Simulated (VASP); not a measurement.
# LaB6 (P6/mmm) in VASP: a series of runs

LaB6 is run at these levels: PBE; tasks: single point.

All numbers are computed with VASP 6.6.1; they aren't measurements. Logs are shortened: lines on timing, memory, paths and dates and some standing lists are left out, and cuts for length are marked.

## 1. The cell of the first run

The structure is hexagonal, space group P6/mmm (No. 191). Conventional cell: a = 5.070 Å, b = 5.070 Å, c = 4.627 Å, α = 90.00°, β = 90.00°, γ = 120.00°. Within 3.8 Å of La (site symmetry 6/mmm) lie 12 B at 2.87 Å. B (site symmetry m2m) has 3 B at 1.67 to 1.70 Å within 2.2 Å.

The cell was generated, and may not be a known phase.

## 2. Single point, PBE

INCAR reads:

```
  PREC = Accurate
  ENCUT = 500
  EDIFF = 1E-6
  ISMEAR = 0
  SIGMA = 0.2
  LREAL = False
  LASPH = True
  NELM = 200
  ALGO = Normal
  ISIF = 2
  LWAVE = False
  LCHARG = False
  GGA = PE
  NBANDS = 24
  GGA_COMPAT = False
  LMAXMIX = 6
```

KPOINTS reads:

```
regular mesh
0
Gamma
  4 4 4
```

POSCAR reads:

```
LaB6
1.0
    5.0700222993      0.0000000033      0.0000000000
   -2.5350111525      4.3907681073      0.0000000000
    0.0000000000      0.0000000000      4.6274550124
La B
1 6
Direct
    0.0000000000      0.0000000000      0.0000000000
    0.0000000000      0.3354923773      0.5000000000
    0.6645076227      0.6645076227      0.5000000000
    0.3354923773      0.0000000000      0.5000000000
    0.0000000000      0.6645076227      0.5000000000
    0.3354923773      0.3354923773      0.5000000000
    0.6645076227      0.0000000000      0.5000000000
```

Potentials or basis: VASP PAW PBE potentials, release 64 (La, B).

The run is started by

```
cat potpaw_PBE.64/La/POTCAR potpaw_PBE.64/B/POTCAR > POTCAR
mpirun -np 1 vasp_std > vasp.out
```

OUTCAR:

```text
PREC = Accurate
   ENCUT = 500
   EDIFF = 1E-6
   ISMEAR = 0
   LREAL = False
   LASPH = True
   NELM = 200
   ISIF = 2
   GGA = PE

 ion  position               nearest neighbor table
   1  0.000  0.000  0.000-   2 2.87   5 2.87   2 2.87   5 2.87   4 2.87   4 2.87   7 2.87   7 2.87
                             3 2.87   6 2.87   6 2.87   3 2.87
   2  0.000  0.335  0.500-   5 1.67   6 1.70   7 1.70   1 2.87   1 2.87
   3  0.665  0.665  0.500-   6 1.67   7 1.70   5 1.70   1 2.87   1 2.87
   4  0.335  0.000  0.500-   7 1.67   6 1.70   5 1.70   1 2.87   1 2.87
   5  0.000  0.665  0.500-   2 1.67   3 1.70   4 1.70   1 2.87   1 2.87
   6  0.335  0.335  0.500-   3 1.67   4 1.70   2 1.70   1 2.87   1 2.87
   7  0.665  0.000  0.500-   4 1.67   3 1.70   2 1.70   1 2.87   1 2.87

  LATTYP: Found a hexagonal cell.
 ALAT       =     5.0700222993
 C/A-ratio  =     0.9127090058

  Lattice vectors:

 A1 = (   5.0700222993,   0.0000000033,   0.0000000000)
 A2 = (  -2.5350111525,   4.3907681073,   0.0000000000)
 A3 = (   0.0000000000,   0.0000000000,   4.6274550124)

Analysis of symmetry for initial positions (statically):
=====================================================================
 Subroutine PRICEL returns:
 Original cell was already a primitive cell.

 Routine SETGRP: Setting up the symmetry group for a
 hexagonal supercell.

 Subroutine GETGRP returns: Found 24 space group operations
 (whereof 24 operations were pure point group operations)
 out of a pool of 24 trial point group operations.

The static configuration has the point symmetry D_6h.

Analysis of symmetry for dynamics (positions and initial velocities):
=====================================================================
 Subroutine PRICEL returns:
 Original cell was already a primitive cell.

 Routine SETGRP: Setting up the symmetry group for a
 hexagonal supercell.

 Subroutine GETGRP returns: Found 24 space group operations
 (whereof 24 operations were pure point group operations)
 out of a pool of 24 trial point group operations.

The dynamic configuration has the point symmetry D_6h.

 Subroutine INISYM returns: Found 24 space group operations
 (whereof 24 operations are pure point group operations),
[... 92 lines left out ...]
   NELM   =    200;   NELMIN=  2; NELMDL= -5     # of ELM steps
   EDIFF  = 0.1E-05   stopping-criterion for ELM
   LREAL  =      F    real-space projection
   EDIFFG = 0.1E-04   stopping-criterion for IOM
   NSW    =      0    number of steps for IOM
   IBRION =     -1    ionic relax: 0-MD 1-quasi-New 2-CG
   NFREE  =      0    steps in history (QN), initial steepest desc. (CG)
   ISIF   =      2    stress and relaxation
   ISYM   =      2    0-nonsym 1-usesym 2-fastsym
   POTIM  = 0.5000    time-step for ionic-motion
   TEBEG  =    0.0;   TEEND  =   0.0 temperature during run
   PSTRESS=    0.0 pullay stress
   NELECT =      29.0000    total number of electrons
   NUPDOWN=      -1.0000    fix difference up-down
   EMIN   =  10.00;   EMAX   =-10.00  energy-range for DOS
   EFERMI =   0.00;   METHOD = LEGACY
   ISMEAR =     0;   SIGMA  =   0.20  broadening in eV -4-tet -1-fermi 0-gaus
   EFERMI_NEDOS =   21; number of points for ismear=-14 and -15
   IALGO  =     38    algorithm
   IMIX   =      4    mixing-type and parameters
     AMIX     =   0.40;   BMIX     =  1.00
     AMIX_MAG =   1.60;   BMIX_MAG =  1.00
  volume/ion in A,a.u.               =      14.72        99.31
  Fermi-wavevector in a.u.,A,eV,Ry     =   1.072943  2.027568 15.663117  1.151207
  Thomas-Fermi vector in A             =   2.208728
   LORBIT       =      0    0 simple, 1 ext, 2 COOP (PROOUT), +10 PAW based schemes
   GGA     = PE    functional components
   LHFCALC =     F    Hartree Fock is set to
   AEXX    =    0.0000 exact exchange contribution
   IVDW    =     0    specifies the selected vdW correction
   LEPSILON=     F    determine dielectric tensor
   LRPA    =     F    only Hartree local field effects (RPA)
 non-spin polarized calculation
 Gauss-broadening in eV      SIGMA  =   0.20
  energy-cutoff  :      500.00
  volume of cell :      103.01
 maximum number of plane-waves:      2633
 NGX is ok and might be reduce to    40

 number of electron      29.0000001 magnetization

 Free energy of the ion-electron system (eV)
  ---------------------------------------------------
  ext. energy  EPLUGINS =         0.00000000
  ---------------------------------------------------
  free energy    TOTEN  =       -42.69523401 eV

  energy without entropy =      -42.60750217  energy(sigma->0) =      -42.65136809

 E-fermi :   3.8341     XC(G=0):  -9.3398

 val. band max:        3.6695986645   @ k =   0.5000   0.0000   0.2500
 cond. band min:       3.8390429552   @ k =   0.2500   0.0000   0.2500
 fundamental gap:      0.1694442907
 Fermi energy:         3.8341156963

 k-point     1 :       0.0000    0.0000    0.0000
  band No.  band energies     occupation
      1     -28.4682      2.00000
      2     -12.2951      2.00000
      3     -12.2951      2.00000
      4     -12.1892      2.00000
      5      -6.9413      2.00000
      6      -1.6734      2.00000
[... 313 lines left out ...]
     23       6.5428      0.00000
     24       6.5498      0.00000

------------------------ aborting loop because EDIFF is reached ----------------------------------------

  FORCE on cell =-STRESS in cart. coord.  units (eV):
  Direction    XX          YY          ZZ          XY          YZ          ZX
  --------------------------------------------------------------------------------------
  -------------------------------------------------------------------------------------
  Total        0.0866484      0.0866484      0.1910733      0.0000000      0.0000000      0.0000000
  in kB        1.3476537      1.3476537      2.9717896      0.0000000      0.0000000      0.0000000
  external PRESSURE =       1.8890324 kB  Pullay stress =       0.0000000 kB

 VOLUME and BASIS-vectors are now :
 -----------------------------------------------------------------------------
  energy-cutoff  :      500.00
  volume of cell :      103.01
      direct lattice vectors                 reciprocal lattice vectors
     5.070022299  0.000000003  0.000000000     0.197237791  0.113875292  0.000000000
    -2.535011153  4.390768107  0.000000000    -0.000000000  0.227750584  0.000000000
     0.000000000  0.000000000  4.627455012     0.000000000  0.000000000  0.216101507

 POSITION                                       TOTAL-FORCE (eV/Angst)
 -----------------------------------------------------------------------------------
      0.00000      0.00000      0.00000        -0.000000     -0.000000      0.000000
     -0.85048      1.47307      2.31373         0.009602     -0.016632      0.000000
      1.68453      2.91770      2.31373         0.009602      0.016632     -0.000000
      1.70095      0.00000      2.31373        -0.019204     -0.000000     -0.000000
     -1.68453      2.91770      2.31373        -0.009602      0.016632     -0.000000
      0.85048      1.47307      2.31373        -0.009602     -0.016632      0.000000
      3.36907      0.00000      2.31373         0.019204      0.000000      0.000000
 -----------------------------------------------------------------------------------
    total drift:                               -0.000000      0.000000     -0.000000

  FREE ENERGIE OF THE ION-ELECTRON SYSTEM (eV)
  ---------------------------------------------------
  free  energy   TOTEN  =       -42.6952340141 eV

  energy  without entropy=      -42.6075021662  energy(sigma->0) =      -42.65136809
```

OSZICAR:

```text
N       E                     dE             d eps       ncg     rms          rms(c)
DAV:   1     0.220498468520E+03    0.22050E+03   -0.10223E+04   576   0.132E+03
DAV:   2    -0.145769804232E+02   -0.23508E+03   -0.19257E+03   704   0.250E+02
DAV:   3    -0.470295208557E+02   -0.32453E+02   -0.31010E+02   864   0.112E+02
DAV:   4    -0.490734884090E+02   -0.20440E+01   -0.19954E+01  1000   0.265E+01
DAV:   5    -0.491373043045E+02   -0.63816E-01   -0.63772E-01   832   0.384E+00    0.110E+01
DAV:   6    -0.430887333489E+02    0.60486E+01   -0.16686E+01   904   0.155E+01    0.407E+00
DAV:   7    -0.427117485899E+02    0.37698E+00   -0.23176E+00   880   0.671E+00    0.185E+00
DAV:   8    -0.427319567543E+02   -0.20208E-01   -0.64171E-01   992   0.864E+00    0.966E-01
DAV:   9    -0.426979958047E+02    0.33961E-01   -0.93414E-02   936   0.221E+00    0.572E-01
DAV:  10    -0.426944539229E+02    0.35419E-02   -0.66988E-02   936   0.230E+00    0.144E-01
DAV:  11    -0.426950814566E+02   -0.62753E-03   -0.51590E-03   984   0.499E-01    0.134E-01
DAV:  12    -0.426951651170E+02   -0.83660E-04   -0.10048E-03   936   0.293E-01    0.240E-02
DAV:  13    -0.426952600314E+02   -0.94914E-04   -0.45534E-04  1096   0.153E-01    0.282E-02
DAV:  14    -0.426952347166E+02    0.25315E-04   -0.69551E-05   952   0.831E-02    0.889E-03
DAV:  15    -0.426952339260E+02    0.79056E-06   -0.17209E-05  1128   0.309E-02    0.313E-03
DAV:  16    -0.426952340141E+02   -0.88092E-07   -0.87530E-07   648   0.959E-03
   1 F= -.42695234E+02 E0= -.42651368E+02  d E =-.877318E-01
```

It took 68 s on 1 thread of Intel Xeon 8481C, shared host; peak memory 0.24 GiB.

Results:

```
Free energy            : -42.6952 eV
Pressure               : 0.2 GPa
Largest force          : 0.019 eV/Å
Band gap on the k mesh : zero (an odd number of electrons rules out a gap without spin polarisation)
```

Forces on the atoms (eV/Å):
```
La   0.000  0.000  0.000
B    0.010 -0.017  0.000
B    0.010  0.017  0.000
B   -0.019  0.000  0.000
B   -0.010  0.017  0.000
B   -0.010 -0.017  0.000
B    0.019  0.000  0.000
```

Stress tensor (GPa, compression positive):
```
0.13 0.00 0.00
0.00 0.13 0.00
0.00 0.00 0.30
```

Caveat: spin-orbit coupling is left out, which moves the levels of the heavy elements; an odd number of electrons without spin polarisation forces a metal; a magnetic or distorted state may lie lower.

## 3. Single point, PBE

This run uses another cell than the first one, of 12.79 Å³/atom.

INCAR reads:

```
SYSTEM = LaB6
PREC = Accurate
ENCUT = 500
EDIFF = 1E-6
ISMEAR = 0
SIGMA = 0.2
LREAL = .FALSE.
LASPH = .TRUE.
NELM = 200
ALGO = Normal
ISIF = 2
LWAVE = .FALSE.
LCHARG = .FALSE.
GGA = PE
NBANDS = 24
GGA_COMPAT = .FALSE.
LMAXMIX = 6
```

KPOINTS reads:

```
Automatic mesh
0
G
  4 4 4
  0 0 0
```

POSCAR reads:

```
LaB6
1.0
    4.7288720319      0.0000000032      0.0000000000
   -2.3644360187      4.0953233093      0.0000000000
    0.0000000000      0.0000000000      4.6221098812
La B
1 6
Direct
    0.0000000000      0.0000000000      0.0000000000
    0.7915339378      0.5830678756      0.5000000000
    0.4169321244      0.2084660622      0.5000000000
    0.7915339378      0.2084660622      0.5000000000
    0.2084660622      0.4169321244      0.5000000000
    0.5830678756      0.7915339378      0.5000000000
    0.2084660622      0.7915339378      0.5000000000
```

Potentials or basis: VASP PAW PBE potentials, release 64 (La, B).

The run is started by

```
cat potpaw_PBE.64/La/POTCAR potpaw_PBE.64/B/POTCAR > POTCAR
mpirun -np 1 vasp_std > vasp.out
```

Wall time 47 s (1 thread of Intel Xeon (Emerald Rapids), shared host); peak memory 0.21 GiB.

The run converged. Its results:

- Free energy: -43.6366 eV
- Pressure: 0.2 GPa
- Largest force: 0.027 eV/Å
- Band gap on the k mesh: zero (an odd number of electrons rules out a gap without spin polarisation)

Forces in eV/Å, atoms in the order of the input:
```
La   0.000  0.000  0.000
B    0.000  0.027  0.000
B   -0.023 -0.013  0.000
B    0.023 -0.013  0.000
B    0.000 -0.027  0.000
B    0.023  0.013  0.000
B   -0.023  0.013  0.000
```

Stress tensor (GPa, compression positive):
```
0.26 0.00 0.00
0.00 0.26 0.00
0.00 0.00 0.02
```

Levels at points of the mesh, in eV from the Fermi level:
```csv
k point,band 12,band 13,band 14,band 15,band 16,band 17,band 18,band 19
"(0.00, 0.00, 0.00)",-4.51,-0.89,-0.89,-0.29,1.27,1.27,1.82,1.83
"(0.50, 0.00, 0.00)",-3.01,-2.24,-1.63,-1.16,0.70,1.27,1.82,1.92
"(0.00, 0.00, 0.50)",-5.81,-0.16,-0.16,0.53,0.93,1.08,1.08,2.03
"(0.50, 0.00, 0.50)",-3.84,-2.92,-0.94,-0.54,0.13,1.76,1.85,1.87
```

Caveat: the k points lie up to 0.38 Å⁻¹ apart, too coarse for converged energies and pressures of a metal; spin-orbit coupling is left out, which moves the levels of the heavy elements; an odd number of electrons without spin polarisation forces a metal; a magnetic or distorted state may lie lower.

The gap in the log of VASP goes by the Fermi energy; the results here count the filled bands.